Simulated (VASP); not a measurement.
# TiN (Fm-3m) in VASP: a series of runs

Runs on TiN. Level: LDA. Tasks: single point.

Program: VASP 6.6.1. These are calculated values, not measurements. Logs are shortened: lines on timing, memory, paths and dates and some standing lists are left out, and cuts for length are marked.

**1. The cell of the first run**

The structure is cubic, space group Fm-3m (No. 225). The conventional cell has a = 4.173 Å, b = 4.173 Å, c = 4.173 Å, α = 90.00°, β = 90.00°, γ = 90.00°. Within 2.8 Å of Ti (site symmetry m-3m) lie 6 N at 2.09 Å. Within 2.8 Å of N (site symmetry m-3m) lie 6 Ti at 2.09 Å.

**2. Single point, LDA**

INCAR reads:

```
  PREC = Accurate
  ENCUT = 600
  EDIFF = 1E-6
  ISMEAR = -1
  SIGMA = 0.15
  LREAL = False
  LASPH = True
  NELM = 120
  ALGO = Normal
  ISIF = 2
  LWAVE = False
  LCHARG = False
  NBANDS = 16
  GGA_COMPAT = False
```

KPOINTS reads:

```
regular mesh
0
Gamma
  16 16 16
```

POSCAR reads:

```
TiN
1.0
    0.0000000000      2.0865879587      2.0865879587
    2.0865879587      0.0000000000      2.0865879587
    2.0865879587      2.0865879587      0.0000000000
Ti N
1 1
Direct
    0.0000000000      0.0000000000      0.0000000000
    0.5000000000      0.5000000000      0.5000000000
```

Potentials or basis: VASP PAW LDA potentials, release 64 (Ti_sv, N).

Run with:

```
> cat potpaw_LDA.64/Ti_sv/POTCAR potpaw_LDA.64/N/POTCAR > POTCAR
> mpirun -np 1 vasp_std > vasp.out
```

OUTCAR:

```text
PREC = Accurate
   ENCUT = 600
   EDIFF = 1E-6
   ISMEAR = -1
   LREAL = False
   LASPH = True
   NELM = 120
   ISIF = 2

 ion  position               nearest neighbor table
   1  0.000  0.000  0.000-   2 2.09   2 2.09   2 2.09   2 2.09   2 2.09   2 2.09
   2  0.500  0.500  0.500-   1 2.09   1 2.09   1 2.09   1 2.09   1 2.09   1 2.09

  LATTYP: Found a face centered cubic cell.
 ALAT       =     4.1731759174

  Lattice vectors:

 A1 = (   0.0000000000,   2.0865879587,   2.0865879587)
 A2 = (   2.0865879587,   0.0000000000,   2.0865879587)
 A3 = (   2.0865879587,   2.0865879587,   0.0000000000)

Analysis of symmetry for initial positions (statically):
=====================================================================
 Subroutine PRICEL returns:
 Original cell was already a primitive cell.

 Routine SETGRP: Setting up the symmetry group for a
 face centered cubic supercell.

 Subroutine GETGRP returns: Found 48 space group operations
 (whereof 48 operations were pure point group operations)
 out of a pool of 48 trial point group operations.

The static configuration has the point symmetry O_h .

Analysis of symmetry for dynamics (positions and initial velocities):
=====================================================================
 Subroutine PRICEL returns:
 Original cell was already a primitive cell.

 Routine SETGRP: Setting up the symmetry group for a
 face centered cubic supercell.

 Subroutine GETGRP returns: Found 48 space group operations
 (whereof 48 operations were pure point group operations)
 out of a pool of 48 trial point group operations.

The dynamic configuration has the point symmetry O_h .

 Subroutine INISYM returns: Found 48 space group operations
 (whereof 48 operations are pure point group operations),
 and found     1 'primitive' translations

----------------------------------------------------------------------------------------

                                     Primitive cell

  volume of cell :      18.1694

  direct lattice vectors                    reciprocal lattice vectors
     0.000000000  2.086587959  2.086587959    -0.239625652  0.239625652  0.239625652
     2.086587959  0.000000000  2.086587959     0.239625652 -0.239625652  0.239625652
     2.086587959  2.086587959  0.000000000     0.239625652  0.239625652 -0.239625652

  length of vectors
     2.950880990  2.950880990  2.950880990     0.415043804  0.415043804  0.415043804

  position of ions in fractional coordinates (direct lattice)
     0.000000000  0.000000000  0.000000000
     0.500000000  0.500000000  0.500000000

  ion indices of the primitive-cell ions
   primitive index   ion index
                 1           1
                 2           2

----------------------------------------------------------------------------------------

 KPOINTS: regular mesh

Automatic generation of k-mesh.
 Grid dimensions read from file:
 generate k-points for:   16   16   16

 Generating k-lattice:

  Cartesian coordinates                     Fractional coordinates (reciprocal lattice)
    -0.014976603  0.014976603  0.014976603     0.062500000  0.000000000  0.000000000
     0.014976603 -0.014976603  0.014976603     0.000000000  0.062500000  0.000000000
     0.014976603  0.014976603 -0.014976603     0.000000000  0.000000000  0.062500000

  Length of vectors
     0.025940238  0.025940238  0.025940238

  Shift w.r.t. Gamma in fractional coordinates (k-lattice)
     0.000000000  0.000000000  0.000000000

 Subroutine IBZKPT returns following result:
 ===========================================

 Found    145 irreducible k-points:

 Following reciprocal coordinates:
            Coordinates               Weight
  0.000000  0.000000  0.000000      1.000000
  0.062500  0.000000  0.000000      8.000000
  0.125000  0.000000  0.000000      8.000000
  0.187500  0.000000  0.000000      8.000000
  0.250000  0.000000  0.000000      8.000000
  0.312500  0.000000  0.000000      8.000000
[... 16 lines left out ...]
 -0.125000  0.062500  0.000000     24.000000
 -0.062500  0.062500  0.000000     12.000000
 [... further k-points ...]
   k-points           NKPTS =    145   k-points in BZ     NKDIM =    145   number of bands    NBANDS=     16
   number of dos      NEDOS =    301   number of ions     NIONS =      2
   total plane-waves  NPLWV =  13824
   dimension x,y,z NGX =    24 NGY =   24 NGZ =   24
   dimension x,y,z NGXF=    48 NGYF=   48 NGZF=   48
   ions per type =               1   1
   NGX,Y,Z   is equivalent  to a cutoff of  13.52, 13.52, 13.52 a.u.
   NGXF,Y,Z  is equivalent  to a cutoff of  27.04, 27.04, 27.04 a.u.
 SYSTEM =  unknown system
   PREC   = accura    normal or accurate (medium, high low for compatibility)
   ISTART =      0    job   : 0-new  1-cont  2-samecut
   ICHARG =      2    charge: 1-file 2-atom 10-const
   ISPIN  =      1    spin polarized calculation?
   LNONCOLLINEAR =      F non collinear calculations
   LSORBIT =      F    spin-orbit coupling
   LASPH  =      T    aspherical Exc in radial PAW
   ENCUT  =  600.0 eV  44.10 Ry    6.64 a.u.   5.89  5.89  5.89*2*pi/ulx,y,z
   NELM   =    120;   NELMIN=  2; NELMDL= -5     # of ELM steps
   EDIFF  = 0.1E-05   stopping-criterion for ELM
   LREAL  =      F    real-space projection
   EDIFFG = 0.1E-04   stopping-criterion for IOM
   NSW    =      0    number of steps for IOM
   IBRION =     -1    ionic relax: 0-MD 1-quasi-New 2-CG
   NFREE  =      0    steps in history (QN), initial steepest desc. (CG)
   ISIF   =      2    stress and relaxation
   ISYM   =      2    0-nonsym 1-usesym 2-fastsym
   POTIM  = 0.5000    time-step for ionic-motion
   TEBEG  =    0.0;   TEEND  =   0.0 temperature during run
   PSTRESS=    0.0 pullay stress
   NELECT =      17.0000    total number of electrons
   NUPDOWN=      -1.0000    fix difference up-down
   EMIN   =  10.00;   EMAX   =-10.00  energy-range for DOS
   EFERMI =   0.00;   METHOD = LEGACY
   ISMEAR =    -1;   SIGMA  =   0.15  broadening in eV -4-tet -1-fermi 0-gaus
   EFERMI_NEDOS =   21; number of points for ismear=-14 and -15
   IALGO  =     38    algorithm
   IMIX   =      4    mixing-type and parameters
     AMIX     =   0.40;   BMIX     =  1.00
     AMIX_MAG =   1.60;   BMIX_MAG =  1.00
  volume/ion in A,a.u.               =       9.08        61.31
  Fermi-wavevector in a.u.,A,eV,Ry     =   1.601196  3.025821 34.882998  2.563828
  Thomas-Fermi vector in A             =   2.698212
   LORBIT       =      0    0 simple, 1 ext, 2 COOP (PROOUT), +10 PAW based schemes
   GGA     = CA    functional components
   LHFCALC =     F    Hartree Fock is set to
   AEXX    =    0.0000 exact exchange contribution
   IVDW    =     0    specifies the selected vdW correction
   LEPSILON=     F    determine dielectric tensor
   LRPA    =     F    only Hartree local field effects (RPA)
 non-spin polarized calculation
  energy-cutoff  :      600.00
  volume of cell :       18.17
 maximum number of plane-waves:       620
   NGX = 11   NGY = 11   NGZ = 11

 number of electron      16.9999996 magnetization

 Free energy of the ion-electron system (eV)
  ---------------------------------------------------
  ext. energy  EPLUGINS =         0.00000000
  ---------------------------------------------------
  free energy    TOTEN  =       -21.70159247 eV

  energy without entropy =      -21.64363126  energy(sigma->0) =      -21.67261186

 E-fermi :  11.8311     XC(G=0): -13.6408

 val. band max:       11.8310407062   @ k =   0.1250   0.0000   0.0000
 cond. band min:      11.8347440886   @ k =  -0.3750   0.4375   0.1875
 fundamental gap:      0.0037033823
 Fermi energy:        11.8311200269

 k-point     1 :       0.0000    0.0000    0.0000
  band No.  band energies     occupation
      1     -45.2175      2.00000
      2     -21.5343      2.00000
      3     -21.5343      2.00000
      4     -21.5343      2.00000
      5      -5.2735      2.00000
      6       9.7942      2.00000
[... 8 lines left out ...]
     15      25.1790      0.00000
     16      32.3197      0.00000

 k-point     2 :       0.0625    0.0000    0.0000
  band No.  band energies     occupation
      1     -45.2127      2.00000
      2     -21.5666      2.00000
      3     -21.5369      2.00000
      4     -21.5369      2.00000
      5      -5.1889      2.00000
      6       9.3189      2.00000
[... 8 lines left out ...]
     15      25.2660      0.00000
     16      32.1887      0.00000

 k-point     3 :       0.1250    0.0000    0.0000
  band No.  band energies     occupation
      1     -45.1989      2.00000
      2     -21.6577      2.00000
      3     -21.5442      2.00000
      4     -21.5442      2.00000
      5      -4.9434      2.00000
      6       8.3616      2.00000
[... 8 lines left out ...]
     15      25.4102      0.00000
     16      31.8096      0.00000

 k-point     4 :       0.1875    0.0000    0.0000
  band No.  band energies     occupation
      1     -45.1783      2.00000
      2     -21.7917      2.00000
      3     -21.5551      2.00000
      4     -21.5551      2.00000
      5      -4.5612      2.00000
      6       7.2652      2.00000
[... 8 lines left out ...]
     15      25.3799      0.00000
     16      31.0390      0.00000
[... 324 lines left out ...]
 k-point    22 :      -0.1875    0.0625    0.0000
  band No.  band energies     occupation
      1     -45.1669      2.00000
      2     -21.8474      2.00000
      3     -21.5897      2.00000
      4     -21.5486      2.00000
      5      -4.3590      2.00000
      6       6.7402      2.00000
[... 8 lines left out ...]
     15      25.3423      0.00000
     16      29.8641      0.00000

 k-point    23 :      -0.1250    0.0625    0.0000
  band No.  band energies     occupation
      1     -45.1888      2.00000
      2     -21.7107      2.00000
      3     -21.5723      2.00000
      4     -21.5394      2.00000
      5      -4.7659      2.00000
      6       7.7495      2.00000
[... 8 lines left out ...]
     15      25.4667      0.00000
     16      30.7569      0.00000

 k-point    24 :      -0.0625    0.0625    0.0000
  band No.  band energies     occupation
      1     -45.2049      2.00000
      2     -21.6113      2.00000
      3     -21.5538      2.00000
      4     -21.5353      2.00000
      5      -5.0521      2.00000
      6       8.6708      2.00000
[... 8 lines left out ...]
     15      25.3789      0.00000
     16      31.5633      0.00000

 [... further k-points ...]

------------------------ aborting loop because EDIFF is reached ----------------------------------------

  FORCE on cell =-STRESS in cart. coord.  units (eV):
  Direction    XX          YY          ZZ          XY          YZ          ZX
  --------------------------------------------------------------------------------------
  -------------------------------------------------------------------------------------
  Total        0.1096712      0.1096712      0.1096712      0.0000000     -0.0000000      0.0000000
  in kB        9.6708132      9.6708132      9.6708132      0.0000000     -0.0000000      0.0000000
  external PRESSURE =       9.6708132 kB  Pullay stress =       0.0000000 kB

 VOLUME and BASIS-vectors are now :
 -----------------------------------------------------------------------------
  energy-cutoff  :      600.00
  volume of cell :       18.17
      direct lattice vectors                 reciprocal lattice vectors
     0.000000000  2.086587959  2.086587959    -0.239625652  0.239625652  0.239625652
     2.086587959  0.000000000  2.086587959     0.239625652 -0.239625652  0.239625652
     2.086587959  2.086587959  0.000000000     0.239625652  0.239625652 -0.239625652

 POSITION                                       TOTAL-FORCE (eV/Angst)
 -----------------------------------------------------------------------------------
      0.00000      0.00000      0.00000         0.000000      0.000000      0.000000
      2.08659      2.08659      2.08659         0.000000      0.000000      0.000000
 -----------------------------------------------------------------------------------
    total drift:                                0.000000     -0.000000     -0.000000

  FREE ENERGIE OF THE ION-ELECTRON SYSTEM (eV)
  ---------------------------------------------------
  free  energy   TOTEN  =       -21.7015924687 eV

  energy  without entropy=      -21.6436312570  energy(sigma->0) =      -21.67261186
```

Run time: 35 s. Hardware: 1 thread of Intel Xeon (Emerald Rapids), shared host; peak memory 0.17 GiB.

What came out:

* Free energy: -21.7016 eV
* Pressure: 1.0 GPa
* Band gap on the k mesh: zero (an odd number of electrons rules out a gap without spin polarisation)

Caveat: an odd number of electrons without spin polarisation forces a metal; a magnetic or distorted state may lie lower.

**3. Single point, LDA**

INCAR reads:

```
PREC = Accurate
ENCUT = 600
EDIFF = 1E-6
ISMEAR = 0
SIGMA = 0.1
LREAL = False
LASPH = True
NELM = 120
ALGO = Normal
ISIF = 2
LWAVE = False
LCHARG = False
NBANDS = 16
GGA_COMPAT = False
```

KPOINTS reads:

```
regular mesh
0
Gamma
  14 14 14
```

POSCAR reads:

```
TiN
1.0
    0.0000000000      2.0859620385      2.0859620385
    2.0859620385      0.0000000000      2.0859620385
    2.0859620385      2.0859620385      0.0000000000
Ti N
1 1
Direct
    0.0000000000      0.0000000000      0.0000000000
    0.5000000000      0.5000000000      0.5000000000
```

Potentials or basis: VASP PAW LDA potentials, release 64 (Ti_sv, N).

Run with:

```
> cat potpaw_LDA.64/Ti_sv/POTCAR potpaw_LDA.64/N/POTCAR > POTCAR
> mpirun -np 1 vasp_std > vasp.out
```

It took 27 s on 1 thread of Intel Xeon 8481C, shared host; peak memory 0.16 GiB.

Results (log left out):

| Item | Value |
| --- | --- |
| Free energy | -21.6716 eV |
| Pressure | 1.0 GPa |
| Band gap on the k mesh | zero (an odd number of electrons rules out a gap without spin polarisation) |

Levels at points of the mesh, in eV from the Fermi level:
| k point | band 5 | band 6 | band 7 | band 8 | band 9 | band 10 | band 11 | band 12 | band 13 | band 14 |
| --- | --- | --- | --- | --- | --- | --- | --- | --- | --- | --- |
| (0.00, 0.00, 0.00) | -17.13 | -2.06 | -2.06 | -2.06 | -0.69 | -0.69 | -0.69 | 0.60 | 0.60 | 6.15 |
| (0.50, 0.00, 0.00) | -14.38 | -8.37 | -5.74 | -5.74 | 1.82 | 1.82 | 2.56 | 6.15 | 6.15 | 6.37 |
| (0.50, 0.50, 0.00) | -15.69 | -5.87 | -3.32 | -3.25 | -3.25 | 1.76 | 2.59 | 2.59 | 4.06 | 11.28 |

Caveat: an odd number of electrons without spin polarisation forces a metal; a magnetic or distorted state may lie lower.

The gap in the log of VASP goes by the Fermi energy; the results here count the filled bands.